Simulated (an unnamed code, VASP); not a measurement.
Two plane-wave programs on HfB

File POSCAR:

```
HfB
1.0
    0.0000000000      2.3100000000      2.3100000000
    2.3100000000      0.0000000000      2.3100000000
    2.3100000000      2.3100000000      0.0000000000
Hf B
1 1
Direct
    0.5000000000      0.5000000000      0.5000000000
    0.0000000000      0.0000000000      0.0000000000
```

File INCAR.step1:

```
  PREC = Accurate
  ENCUT = 600
  ISMEAR = -1
  SIGMA = 0.05
  LREAL = F
  LASPH = T
  NELM = 150
  LMAXMIX = 4
  LDAU = T
  LDAUTYPE = 2
  LDAUL = 2 -1
  LDAUU = 4 0
  LDAUJ = 0 0
  GGA = PE
  ALGO = Normal
  EDIFF = 1E-4
  LWAVE = T
  LCHARG = F
```

INCAR.step2

```
  PREC = Accurate
  ENCUT = 600
  EDIFF = 1E-6
  ISMEAR = -1
  SIGMA = 0.05
  LREAL = F
  LASPH = T
  NELM = 150
  ALGO = Normal
  ISIF = 3
  LWAVE = F
  LCHARG = F
  LMAXMIX = 4
  LDAU = T
  LDAUTYPE = 2
  LDAUL = 2 -1
  LDAUU = 4 0
  LDAUJ = 0 0
  LDAUPRINT = 1
  METAGGA = R2SCAN
  LMIXTAU = T
  IBRION = 2
  NSW = 60
  EDIFFG = -0.01
  ISTART = 1
```

Contents of KPOINTS:

```
regular mesh
0
Gamma
  10 10 10
```

File input.yaml:

```yaml
crystal:
  lattice:
    - [0.0, 2.31, 2.31]
    - [2.31, 0.0, 2.31]
    - [2.31, 2.31, 0.0]
  atoms:
    - { symbol: Hf, position: [0.5, 0.5, 0.5] }
    - { symbol: B, position: [0.0, 0.0, 0.0] }
hamiltonian:
  xc: r2scan
  pseudopotentials: { kind: paw }
  hubbard: { sites: [{ species: Hf, l: d, u_eff: 4.0 }] }
kpoints:
  mp_grid: { grid: [10, 10, 10] }
scf:
  occupations: { method: fermi_dirac, width: 0.05 }
output:
  forces: true
  stress: true
  eigenvalues: true
  write_density: true
  write_potential: true
  elf: true
  volumetric_format: npy
relax:
  f_tol: 0.01
  max_steps: 40
  cell: { stress_tol: 0.05 }
```

Alike in both runs: task relaxation of cell and atoms; functional r2SCAN; k mesh 10 × 10 × 10; occupations fermi-dirac, width 0.05 eV; no spin polarisation; Hubbard terms Hf d U = 4.0 eV.

|  | VASP | unnamed code |
| --- | --- | --- |
| version | VASP 6.6.1 | unnamed code |
| potentials or method | VASP PAW PBE potentials, release 64 (Hf_pv, B) | unnamed-code PAW |
| plane-wave cutoff (eV) | 600 | 500 |
| valence electrons in the cell | 13 | 29 |

VASP gave:

```
gap on the k mesh at the Fermi level, each at its own relaxed structure (eV) : none
relaxed volume (Å³/atom)                                                     : 14.92
relaxed length of the cell vector where the two differ most in proportion (Å)              : 3.481
```

Question: What did the unnamed code give for the same quantities?

Answer: gap on the k mesh at the Fermi level, each at its own relaxed structure (eV): none; relaxed volume (Å³/atom): 14.62; relaxed length of the cell vector where the two differ most in proportion (Å): 3.458.

VASP's potentials were made for PBE, not for r2SCAN. The programs project onto different local orbitals, so the same U acts differently, and such runs can settle in different states. A gap of «none» marks a metal or a gap that the smearing closes. VASP's potentials hold 13 valence electrons a cell and the unnamed code's 29, so a difference there can come from the potentials and not from the codes.

Neither program's run includes spin-orbit coupling. Noted on VASP's run: the volume moved by over 15 %. Noted on the unnamed code's run: the volume moved by over 15 %; the plane-wave basis is chosen anew once the cell has moved, so the energies of steps on either side of that aren't comparable.

How long it took:

- unnamed code: 6.2 s of wall time on 2 threads of an AMD EPYC 9R45 (Zen 5), started by `dft run input.yaml --threads 2 --pin off --max-ram 5632MiB --backend cpu --events-out ev --progress --plain --runs-dir out`.

Each time is that of a single run on a shared host, so it is rough. The unnamed code's time covers its whole relaxation, of 7 steps. The unnamed code was a development build.
